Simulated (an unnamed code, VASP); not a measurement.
**Ag: VASP beside the unnamed code**

```
CELL_PARAMETERS angstrom
2.69560 0.00000 0.00000
-1.34780 2.33446 0.00000
0.00000 0.00000 4.98160
ATOMIC_POSITIONS crystal
Ag 0.33333 0.66667 0.25000
Ag 0.66667 0.33333 0.75000
```

Change from the starting cell: strain -0.080 along x and y, +0.040 along z, atoms carried along.

Alike in both runs: task single point; functional r2SCAN; k mesh 18 × 18 × 10; occupations gaussian, width 0.15 eV; no spin polarisation.

|  | VASP | unnamed code |
| --- | --- | --- |
| version | VASP 6.6.1 | unnamed code |
| potentials or method | VASP PAW PBE potentials, release 64 (Ag) | scalar-relativistic, plane waves, PAW |
| plane-wave cutoff (eV) | 520 | 500 |
| valence electrons in the cell | 22 | 38 |

VASP gave:

* gap on the k mesh at the Fermi level (eV): none
* pressure (GPa): 16.9
* traceless stress, the component that is largest in VASP (GPa): -13.50

Task: What did the unnamed code give for the same quantities?

Result: gap on the k mesh at the Fermi level (eV): none; pressure (GPa): 16.5; traceless stress, the component that is largest in VASP (GPa): -13.28.

VASP's potentials were made for PBE, not for r2SCAN. A gap of «none» marks a metal or a gap that the smearing closes. VASP's potentials hold 22 valence electrons a cell and the unnamed code's 38, so a difference there can come from the potentials and not from the codes.

Time and hardware:

- unnamed code: 18 s of wall time on 1 thread of an Arm Neoverse V1, started by `dft run input.yaml --threads 1 --pin off --max-ram 2560MiB --backend cpu --events-out ev --progress --plain --runs-dir out`.

Each run was timed once on a shared host, so it is rough. A run may also have computed things that aren't shown. The unnamed code was a development build.
